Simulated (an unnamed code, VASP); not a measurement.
**Rb3Li2: VASP beside the unnamed code**

INCAR

```
PREC     = Accurate       # precision mode
ENCUT    = 600            # plane-wave cutoff, eV
EDIFF    = 1E-6           # SCF threshold, eV
ISMEAR   = 0              # smearing method
SIGMA    = 0.1            # smearing width, eV
LREAL    = F              # projectors in reciprocal space
LASPH    = T              # aspherical terms in the spheres
NELM     = 60             # most SCF steps
ALGO     = Fast           # electronic algorithm
ISIF     = 3              # what is computed and relaxed
LWAVE    = F              # write WAVECAR
LCHARG   = F              # write CHGCAR
GGA      = PE             # functional
IBRION   = 2              # ionic algorithm
NSW      = 100            # ionic steps
EDIFFG   = -0.01          # ionic threshold
```

Contents of KPOINTS:

```
regular mesh
0
Gamma
  6 6 6
```

POSCAR

```
Rb3Li2
1.0
    7.0525956487      0.0000000000      0.0000000000
    0.0000000000      7.0525956487      0.0000000000
    0.0000000000      0.0000000000      7.0525956487
Rb Li
3 2
Direct
    0.5000000000      0.0000000000      0.0000000000
    0.0000000000      0.5000000000      0.0000000000
    0.0000000000      0.0000000000      0.5000000000
    0.5000000000      0.5000000000      0.5000000000
    0.0000000000      0.0000000000      0.0000000000
```

Input for the unnamed code:

```yaml
crystal:
  lattice:
    - [7.0525956487, 0.0, 0.0]
    - [0.0, 7.0525956487, 0.0]
    - [0.0, 0.0, 7.0525956487]
  atoms:
    - { symbol: Rb, position: [0.5, 0.0, 0.0] }
    - { symbol: Rb, position: [0.0, 0.5, 0.0] }
    - { symbol: Rb, position: [0.0, 0.0, 0.5] }
    - { symbol: Li, position: [0.5, 0.5, 0.5] }
    - { symbol: Li, position: [0.0, 0.0, 0.0] }
basis:
  ecutwfc: 420
kpoints:
  mp_grid: { grid: [6, 6, 6] }
hamiltonian:
  xc: pbe
scf:
  occupations: { method: gaussian, width: 0.1 }
output:
  forces: true
  stress: true
  eigenvalues: true
relax:
  adjacent_minimum: "off"
  f_tol: 0.01
  max_steps: 80
  cell: { stress_tol: 0.05 }
```

Alike in both runs: task relaxation of cell and atoms; functional PBE; k mesh 6 × 6 × 6; occupations gaussian, width 0.1 eV; no spin polarisation.

|  | VASP | unnamed code |
| --- | --- | --- |
| version | VASP 6.6.1 | unnamed code |
| potentials or method | VASP PAW PBE potentials, release 64 (Rb_sv, Li_sv) | scalar-relativistic, plane waves, PAW |
| plane-wave cutoff (eV) | 600 | 420 |
| valence electrons in the cell | 33 | 33 |

|  | VASP | unnamed code | unnamed code less VASP |
| --- | --- | --- | --- |
| gap on the k mesh at the Fermi level, each at its own relaxed structure (eV) | none | none | - |
| relaxed volume (Å³/atom) | 73.07 | 73.45 | +0.376 |
| relaxed length of the cell vector where the two differ most in proportion (Å) | 7.149 | 7.161 | +0.0122 |

A gap of «none» marks a metal or a gap that the smearing closes.

Noted on VASP's run: the cutoff is under 1.25 times that of the potentials, so the pressure is a little rough.

How long it took:

|  | VASP | unnamed code |
| --- | --- | --- |
| wall time | not given | 34 s |
| run on | 1 core | 1 thread |
| processor | Intel Xeon 6975P-C (Granite Rapids) | Intel Xeon Platinum 8259CL (Skylake/Cascade Lake) |
| launch command | `mpirun -np 1 vasp_std > vasp.out` | `dft run input.yaml --threads 1 --pin off --max-ram 2048MiB --backend cpu --events-out ev --progress --plain --runs-dir out` |

Each run was timed once on a host shared with other jobs, which can slow it. The unnamed code's time covers its whole relaxation, of 4 steps. The unnamed code was a development build.
